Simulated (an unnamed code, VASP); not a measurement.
## One calculation of Mg, two programs

The input INCAR:

```
SYSTEM = Mg
PREC = Accurate ; ENCUT = 520
EDIFF = 1E-6 ; ISMEAR = 1
SIGMA = 1.0 ; LREAL = .False.
LASPH = .True. ; NELM = 60
ALGO = Normal ; ISIF = 2
LWAVE = .False. ; LCHARG = .False.
NBANDS = 9
```

KPOINTS

```
regular mesh
0
Gamma
  12 12 6
  0 0 0
```

The input POSCAR:

```
Mg
1.0
    3.1325008903      0.0000000000      0.0000000000
   -1.5662504451      2.7128253484      0.0000000000
    0.0000000000      0.0000000000      5.0848940941
Mg
2
Direct
    0.3333333333      0.6666666667      0.2500000000
    0.6666666667      0.3333333333      0.7500000000
```

Input for the unnamed code:

```yaml
crystal:
  lattice:
    - [3.1325008903, 0.0, 0.0]
    - [-1.5662504451, 2.7128253484, 0.0]
    - [0.0, 0.0, 5.0848940941]
  atoms:
    - { symbol: Mg, position: [0.3333333333, 0.6666666667, 0.25] }
    - { symbol: Mg, position: [0.6666666667, 0.3333333333, 0.75] }
hamiltonian:
  xc: lda
  pseudopotentials:
    kind: paw
    paw:
      Mg: "pseudopotentials/Mg.paw"
basis:
  ecutwfc: 420
  fft_grid_basis: typed
kpoints:
  mp_grid: { grid: [12, 12, 6], shift: [0, 0, 0] }
magnetization:
  spin_polarized: false
scf:
  occupations: { method: cold, width: 1.0 }
  lower_state_search: "off"
output:
  stress: true
```

Alike in both runs: task single point; functional LDA; k mesh 12 × 12 × 6; no spin polarisation.

|  | VASP | unnamed code |
| --- | --- | --- |
| version | VASP 6.6.1 | unnamed code |
| potentials or method | VASP PAW LDA potentials, release 64 (Mg), cutoff 520 eV | plane waves (420 eV) with PAW, scalar-relativistic |
| occupations | methfessel-paxton of order 1, width 1 eV | cold, width 1 eV |
| valence electrons in the cell | 4 | 20 |

```csv
,VASP,unnamed code,unnamed code less VASP
pressure (GPa),-0.3,0.1,+0.36
"traceless stress, the component that is largest in VASP (GPa)",-0.13,-0.02,+0.108
```

LDA's correlation is that of Perdew and Zunger in VASP and of Perdew and Wang (1992) in the unnamed code. VASP's potentials hold 4 valence electrons a cell and the unnamed code's 20, so a difference there can come from the potentials and not from the codes.

Run times:

|  | unnamed code | VASP |
| --- | --- | --- |
| wall time | 1.1 s | not given |
| run on | 2 threads | 1 core |
| processor | Arm Neoverse V1 | Intel Xeon Platinum 8375C (Ice Lake) |
| launch command | `dft run input.yaml --threads 2 --pin off --max-ram 5120MiB --backend cpu --events-out ev --progress --plain --runs-dir out` | `mpirun -np 1 vasp_std > vasp.out` |

Each time is that of a single run on a shared host, so it is rough. A run may also have computed things that aren't shown. The unnamed code was a development build.
